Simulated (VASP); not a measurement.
# InGa2As3 (I-4m2) in VASP: further runs

The runs below take InGa2As3 through single point, with PBE.

Program: VASP 6.6.1. These are calculated values, not measurements. Logs are shortened: lines on timing, memory, paths and dates and some standing lists are left out, and cuts for length are marked.

### 1 The cell of the first run

It takes space group I-4m2 (No. 119, tetragonal). The conventional cell has a = 4.102 Å, b = 4.102 Å, c = 17.533 Å, α = 90.00°, β = 90.00°, γ = 90.00°. Ga (site symmetry 2mm) has 4 As at 2.47 to 2.48 Å within 3.3 Å. Within 3.3 Å of As (site symmetry -4m2) lie 4 Ga at 2.48 Å. As (site symmetry 2mm) has 2 Ga at 2.47 Å and 2 In at 2.61 Å within 3.3 Å. Within 3.4 Å of In (site symmetry -4m2) lie 4 As at 2.61 Å.

### 2 Single point, PBE

INCAR

```
PREC = Accurate
ENCUT = 520
EDIFF = 1E-6
ISMEAR = -1
SIGMA = 0.02
LREAL = F
LASPH = T
NELM = 100
ALGO = Normal
ISIF = 2
LWAVE = F
LCHARG = F
GGA = PE
NBANDS = 36
```

KPOINTS

```
Automatic mesh
0
Gamma
  8 8 8
```

POSCAR

```
InGa2As3
1.0
   -2.0510204029      2.0510204029      8.7667350288
    2.0510204029     -2.0510204029      8.7667350288
    2.0510204029      2.0510204029     -8.7667350288
Ga As In
2 3 1
Direct
    0.8292655466      0.8292655466      0.0000000000
    0.1707344534      0.1707344534      0.0000000000
    0.2500000000      0.7500000000      0.5000000000
    0.5922460120      0.0922460120      0.5000000000
    0.9077539880      0.4077539880      0.5000000000
    0.5000000000      0.5000000000      0.0000000000
```

Potentials or basis: VASP PAW PBE potentials, release 64 (Ga_d, As, In_d).

The run is started by

```bash
$ cat potpaw_PBE.64/Ga_d/POTCAR potpaw_PBE.64/As/POTCAR potpaw_PBE.64/In_d/POTCAR > POTCAR
$ mpirun -np 1 vasp_std > vasp.out
```

OUTCAR:

```text
PREC = Accurate
   ENCUT = 520
   EDIFF = 1E-6
   ISMEAR = -1
   LREAL = F
   LASPH = T
   NELM = 100
   ISIF = 2
   GGA = PE

 ion  position               nearest neighbor table
   1  0.829  0.829  0.000-   5 2.47   5 2.47   3 2.48   3 2.48
   2  0.171  0.171  0.000-   4 2.47   4 2.47   3 2.48   3 2.48
   3  0.250  0.750  0.500-   1 2.48   2 2.48   1 2.48   2 2.48
   4  0.592  0.092  0.500-   2 2.47   2 2.47   6 2.61   6 2.61
   5  0.908  0.408  0.500-   1 2.47   1 2.47   6 2.61   6 2.61
   6  0.500  0.500  0.000-   4 2.61   5 2.61   4 2.61   5 2.61

  LATTYP: Found a body centered tetragonal cell.
 ALAT       =     4.1020408058
 C/A-ratio  =     4.2743285325

  Lattice vectors:

 A1 = (  -2.0510204029,   2.0510204029,   8.7667350288)
 A2 = (   2.0510204029,  -2.0510204029,   8.7667350288)
 A3 = (   2.0510204029,   2.0510204029,  -8.7667350288)

Analysis of symmetry for initial positions (statically):
=====================================================================
 Subroutine PRICEL returns:
 Original cell was already a primitive cell.

 Routine SETGRP: Setting up the symmetry group for a
 body centered tetragonal supercell.

 Subroutine GETGRP returns: Found  8 space group operations
 (whereof  8 operations were pure point group operations)
 out of a pool of 16 trial point group operations.

The static configuration has the point symmetry D_2d.

Analysis of symmetry for dynamics (positions and initial velocities):
=====================================================================
 Subroutine PRICEL returns:
 Original cell was already a primitive cell.

 Routine SETGRP: Setting up the symmetry group for a
 body centered tetragonal supercell.

 Subroutine GETGRP returns: Found  8 space group operations
 (whereof  8 operations were pure point group operations)
 out of a pool of 16 trial point group operations.

The dynamic configuration has the point symmetry D_2d.

 Subroutine INISYM returns: Found  8 space group operations
 (whereof  8 operations are pure point group operations),
 and found     1 'primitive' translations

----------------------------------------------------------------------------------------

                                     Primitive cell

  volume of cell :     147.5156

  direct lattice vectors                    reciprocal lattice vectors
    -2.051020403  2.051020403  8.766735029     0.000000000  0.243781095  0.057033776
     2.051020403 -2.051020403  8.766735029     0.243781095  0.000000000  0.057033776
     2.051020403  2.051020403 -8.766735029     0.243781095  0.243781095  0.000000000

  length of vectors
     9.234122181  9.234122181  9.234122181     0.250363883  0.250363883  0.344758531

  position of ions in fractional coordinates (direct lattice)
     0.829265547  0.829265547  0.000000000
     0.170734453  0.170734453  0.000000000
     0.250000000  0.750000000  0.500000000
     0.592246012  0.092246012  0.500000000
     0.907753988  0.407753988  0.500000000
     0.500000000  0.500000000  0.000000000

  ion indices of the primitive-cell ions
   primitive index   ion index
                 1           1
                 2           2
                 3           3
                 4           4
                 5           5
                 6           6

----------------------------------------------------------------------------------------

 KPOINTS: Automatic mesh

Automatic generation of k-mesh.
 Grid dimensions read from file:
 generate k-points for:    8    8    8

 Generating k-lattice:

  Cartesian coordinates                     Fractional coordinates (reciprocal lattice)
     0.000000000  0.030472637  0.007129222     0.125000000  0.000000000  0.000000000
     0.030472637  0.000000000  0.007129222     0.000000000  0.125000000  0.000000000
     0.030472637  0.030472637  0.000000000     0.000000000  0.000000000  0.125000000

  Length of vectors
     0.031295485  0.031295485  0.043094816

  Shift w.r.t. Gamma in fractional coordinates (k-lattice)
     0.000000000  0.000000000  0.000000000

 Subroutine IBZKPT returns following result:
 ===========================================

 Found     59 irreducible k-points:

 Following reciprocal coordinates:
            Coordinates               Weight
  0.000000  0.000000  0.000000      1.000000
  0.125000  0.000000  0.000000      8.000000
  0.250000  0.000000  0.000000      8.000000
  0.375000  0.000000  0.000000      8.000000
  0.500000  0.000000  0.000000      4.000000
  0.125000  0.125000  0.000000      8.000000
[... 16 lines left out ...]
  0.250000  0.125000  0.125000     16.000000
  0.375000  0.125000  0.125000      8.000000
 [... further k-points ...]
   k-points           NKPTS =     59   k-points in BZ     NKDIM =     59   number of bands    NBANDS=     36
   number of dos      NEDOS =    301   number of ions     NIONS =      6
   total plane-waves  NPLWV = 343000
   dimension x,y,z NGX =    70 NGY =   70 NGZ =   70
   dimension x,y,z NGXF=   140 NGYF=  140 NGZF=  140
   ions per type =               2   3   1
   NGX,Y,Z   is equivalent  to a cutoff of  12.60, 12.60, 12.60 a.u.
   NGXF,Y,Z  is equivalent  to a cutoff of  25.20, 25.20, 25.20 a.u.
 SYSTEM =  unknown system
   PREC   = accura    normal or accurate (medium, high low for compatibility)
   ISTART =      0    job   : 0-new  1-cont  2-samecut
   ICHARG =      2    charge: 1-file 2-atom 10-const
   ISPIN  =      1    spin polarized calculation?
   LNONCOLLINEAR =      F non collinear calculations
   LSORBIT =      F    spin-orbit coupling
   LASPH  =      T    aspherical Exc in radial PAW
   ENCUT  =  520.0 eV  38.22 Ry    6.18 a.u.  17.17 17.17 17.17*2*pi/ulx,y,z
   NELM   =    100;   NELMIN=  2; NELMDL= -5     # of ELM steps
   EDIFF  = 0.1E-05   stopping-criterion for ELM
   LREAL  =      F    real-space projection
   EDIFFG = 0.1E-04   stopping-criterion for IOM
   NSW    =      0    number of steps for IOM
   IBRION =     -1    ionic relax: 0-MD 1-quasi-New 2-CG
   NFREE  =      0    steps in history (QN), initial steepest desc. (CG)
   ISIF   =      2    stress and relaxation
   ISYM   =      2    0-nonsym 1-usesym 2-fastsym
   POTIM  = 0.5000    time-step for ionic-motion
   TEBEG  =    0.0;   TEEND  =   0.0 temperature during run
   PSTRESS=    0.0 pullay stress
   NELECT =      54.0000    total number of electrons
   NUPDOWN=      -1.0000    fix difference up-down
   EMIN   =  10.00;   EMAX   =-10.00  energy-range for DOS
   EFERMI =   0.00;   METHOD = LEGACY
   ISMEAR =    -1;   SIGMA  =   0.02  broadening in eV -4-tet -1-fermi 0-gaus
   EFERMI_NEDOS =   21; number of points for ismear=-14 and -15
   IALGO  =     38    algorithm
   IMIX   =      4    mixing-type and parameters
     AMIX     =   0.40;   BMIX     =  1.00
     AMIX_MAG =   1.60;   BMIX_MAG =  1.00
  volume/ion in A,a.u.               =      24.59       165.91
  Fermi-wavevector in a.u.,A,eV,Ry     =   1.171099  2.213056 18.660009  1.371472
  Thomas-Fermi vector in A             =   2.307547
   LORBIT       =      0    0 simple, 1 ext, 2 COOP (PROOUT), +10 PAW based schemes
   GGA     = PE    functional components
[... 5 lines left out ...]
 non-spin polarized calculation
  energy-cutoff  :      520.00
  volume of cell :      147.52
 maximum number of plane-waves:      4009
 NGX is ok and might be reduce to    70
   NGX = 35   NGY = 35   NGZ = 35

 number of electron      54.0000006 magnetization

 Free energy of the ion-electron system (eV)
  ---------------------------------------------------
  ext. energy  EPLUGINS =         0.00000000
  ---------------------------------------------------
  free energy    TOTEN  =       -24.11213756 eV

  energy without entropy =      -24.11196347  energy(sigma->0) =      -24.11205051

 E-fermi :   4.1092     XC(G=0):  -9.3524

 val. band max:        4.1076921036   @ k =   0.0000   0.0000   0.0000
 cond. band min:       4.6976859724   @ k =  -0.1250  -0.1250   0.1250
 fundamental gap:      0.5899938688
 Fermi energy:         4.1092230100

 k-point     1 :       0.0000    0.0000    0.0000
  band No.  band energies     occupation
      1     -10.8404      2.00000
      2     -10.7934      2.00000
      3     -10.7579      2.00000
      4     -10.7579      2.00000
      5     -10.7340      2.00000
      6     -10.7340      2.00000
[... 28 lines left out ...]
     35       7.8851      0.00000
     36      11.2749      0.00000

 k-point     2 :       0.1250    0.0000    0.0000
  band No.  band energies     occupation
      1     -10.8384      2.00000
      2     -10.7927      2.00000
      3     -10.7634      2.00000
      4     -10.7569      2.00000
      5     -10.7366      2.00000
      6     -10.7350      2.00000
[... 28 lines left out ...]
     35       8.3574      0.00000
     36      10.2454      0.00000

 k-point     3 :       0.2500    0.0000    0.0000
  band No.  band energies     occupation
      1     -10.8341      2.00000
      2     -10.7943      2.00000
      3     -10.7747      2.00000
      4     -10.7542      2.00000
      5     -10.7402      2.00000
      6     -10.7377      2.00000
[... 28 lines left out ...]
     35       9.1933      0.00000
     36       9.8048      0.00000

 k-point     4 :       0.3750    0.0000    0.0000
  band No.  band energies     occupation
      1     -10.8304      2.00000
      2     -10.8024      2.00000
      3     -10.7821      2.00000
      4     -10.7507      2.00000
      5     -10.7414      2.00000
      6     -10.7409      2.00000
[... 28 lines left out ...]
     35       9.0649      0.00000
     36       9.8517      0.00000

 k-point     5 :       0.5000    0.0000    0.0000
  band No.  band energies     occupation
      1     -10.8288      2.00000
      2     -10.8075      2.00000
      3     -10.7842      2.00000
      4     -10.7481      2.00000
      5     -10.7440      2.00000
      6     -10.7406      2.00000
[... 655 lines left out ...]
 k-point    22 :       0.1250    0.1250    0.1250
  band No.  band energies     occupation
      1     -10.8352      2.00000
      2     -10.7945      2.00000
      3     -10.7944      2.00000
      4     -10.7433      2.00000
      5     -10.7404      2.00000
      6     -10.7336      2.00000
[... 28 lines left out ...]
     35       9.5357      0.00000
     36      10.1622      0.00000

 k-point    23 :       0.2500    0.1250    0.1250
  band No.  band energies     occupation
      1     -10.8387      2.00000
      2     -10.8062      2.00000
      3     -10.7955      2.00000
      4     -10.7385      2.00000
      5     -10.7366      2.00000
      6     -10.7317      2.00000
[... 28 lines left out ...]
     35      10.0187      0.00000
     36      10.3188      0.00000

 k-point    24 :       0.3750    0.1250    0.1250
  band No.  band energies     occupation
      1     -10.8406      2.00000
      2     -10.8108      2.00000
      3     -10.7961      2.00000
      4     -10.7367      2.00000
      5     -10.7351      2.00000
      6     -10.7309      2.00000
[... 28 lines left out ...]
     35       9.9984      0.00000
     36      10.4507      0.00000

 [... further k-points ...]
[... 5 lines left out ...]
  --------------------------------------------------------------------------------------
  -------------------------------------------------------------------------------------
  Total        2.4163966      2.4163966      2.3864005      0.0000000      0.0000000      0.0000000
  in kB       26.2446610     26.2446610     25.9188714      0.0000000      0.0000000      0.0000000
  external PRESSURE =      26.1360645 kB  Pullay stress =       0.0000000 kB

 VOLUME and BASIS-vectors are now :
 -----------------------------------------------------------------------------
  energy-cutoff  :      520.00
  volume of cell :      147.52
      direct lattice vectors                 reciprocal lattice vectors
    -2.051020403  2.051020403  8.766735029     0.000000000  0.243781095  0.057033776
     2.051020403 -2.051020403  8.766735029     0.243781095  0.000000000  0.057033776
     2.051020403  2.051020403 -8.766735029     0.243781095  0.243781095  0.000000000

 POSITION                                       TOTAL-FORCE (eV/Angst)
 -----------------------------------------------------------------------------------
      0.00000      0.00000     14.53990         0.000000     -0.000000      0.003004
      0.00000      0.00000      2.99357         0.000000     -0.000000     -0.003004
      2.05102      0.00000      4.38337        -0.000000      0.000000     -0.000000
      0.00000      2.05102      1.61739         0.000000      0.000000     -0.015925
      0.00000      2.05102      7.14934        -0.000000      0.000000      0.015925
      0.00000      0.00000      8.76674        -0.000000      0.000000     -0.000000
 -----------------------------------------------------------------------------------
    total drift:                               -0.000001      0.000001      0.000000

  FREE ENERGIE OF THE ION-ELECTRON SYSTEM (eV)
  ---------------------------------------------------
  free  energy   TOTEN  =       -24.1121375581 eV

  energy  without entropy=      -24.1119634672  energy(sigma->0) =      -24.11205051
```

Run time: 16 min. Hardware: 1 thread of Intel Xeon Platinum 8488C (Sapphire Rapids), shared host; peak memory 0.84 GiB.

What came out:

```yaml
Free_energy: -24.1121 eV
Pressure: 2.6 GPa
Largest_force: 0.016 eV/Å
```

Forces in eV/Å, atoms in the order of the input:
```
Ga   0.000  0.000  0.003
Ga   0.000  0.000 -0.003
As   0.000  0.000  0.000
As   0.000  0.000 -0.016
As   0.000  0.000  0.016
In   0.000  0.000  0.000
```

Caveat: spin-orbit coupling is left out, which moves the levels of the heavy elements.

### 3 Single point, PBE

This run uses another cell than the first one, of 25.60 Å³/atom, 1.041 times its volume.

INCAR

```
ALGO     = Normal         # electronic algorithm
EDIFF    = 1E-7           # SCF threshold, eV
ENCUT    = 520            # plane-wave cutoff, eV
GGA      = PE             # functional
ISIF     = 2              # what is computed and relaxed
ISMEAR   = -1             # smearing method
LASPH    = True           # aspherical terms in the spheres
LCHARG   = False          # write CHGCAR
LREAL    = False          # projectors in reciprocal space
LWAVE    = False          # write WAVECAR
NBANDS   = 36             # bands
NELM     = 100            # most SCF steps
PREC     = Accurate       # precision mode
SIGMA    = 0.02           # smearing width, eV
```

KPOINTS

```
k-points
0
Gamma
  8 8 8
```

POSCAR

```
InGa2As3
1.0
   -2.0797909915      2.0797909915      8.8764491831
    2.0797909915     -2.0797909915      8.8764491831
    2.0797909915      2.0797909915     -8.8764491831
Ga As In
2 3 1
Direct
    0.8293850372      0.8293850372      0.0000000000
    0.1706149628      0.1706149628      0.0000000000
    0.2500000000      0.7500000000      0.5000000000
    0.5919785780      0.0919785780      0.5000000000
    0.9080214220      0.4080214220      0.5000000000
    0.5000000000      0.5000000000      0.0000000000
```

Potentials or basis: VASP PAW PBE potentials, release 64 (Ga_d, As, In_d).

The run is started by

```bash
$ cat potpaw_PBE.64/Ga_d/POTCAR potpaw_PBE.64/As/POTCAR potpaw_PBE.64/In_d/POTCAR > POTCAR
$ mpirun -np 1 vasp_std > vasp.out
```

It took 16 min on 1 thread of Intel Xeon Platinum 8488C (Sapphire Rapids), shared host; peak memory 0.83 GiB.

It converged, with:

```
Free energy            : -24.1630 eV
Pressure               : 0.1 GPa
Largest force          : 0.008 eV/Å
Band gap on the k mesh : zero (filled and empty bands touch)
```

Forces in eV/Å, atoms in the order of the input:
```
Ga   0.000  0.000  0.000
Ga   0.000  0.000  0.000
As   0.000  0.000  0.000
As   0.000  0.000 -0.008
As   0.000  0.000  0.008
In   0.000  0.000  0.000
```

Levels at points of the mesh, in eV from the Fermi level:
| k point | band 25 | band 26 | band 27 | band 28 | band 29 | band 30 |
| --- | --- | --- | --- | --- | --- | --- |
| (0.00, 0.00, 0.00) | -0.23 | -0.12 | -0.01 | -0.01 | 1.56 | 1.64 |
| (0.50, 0.00, 0.00) | -1.29 | -1.07 | -0.68 | 0.72 | 1.91 | 2.44 |
| (0.50, 0.50, 0.00) | -2.86 | -2.41 | -2.40 | 1.53 | 1.73 | 3.06 |
| (0.50, 0.50, 0.50) | -1.09 | -0.68 | -0.68 | 1.41 | 1.57 | 2.17 |

Caveat: spin-orbit coupling is left out, which moves the levels of the heavy elements.
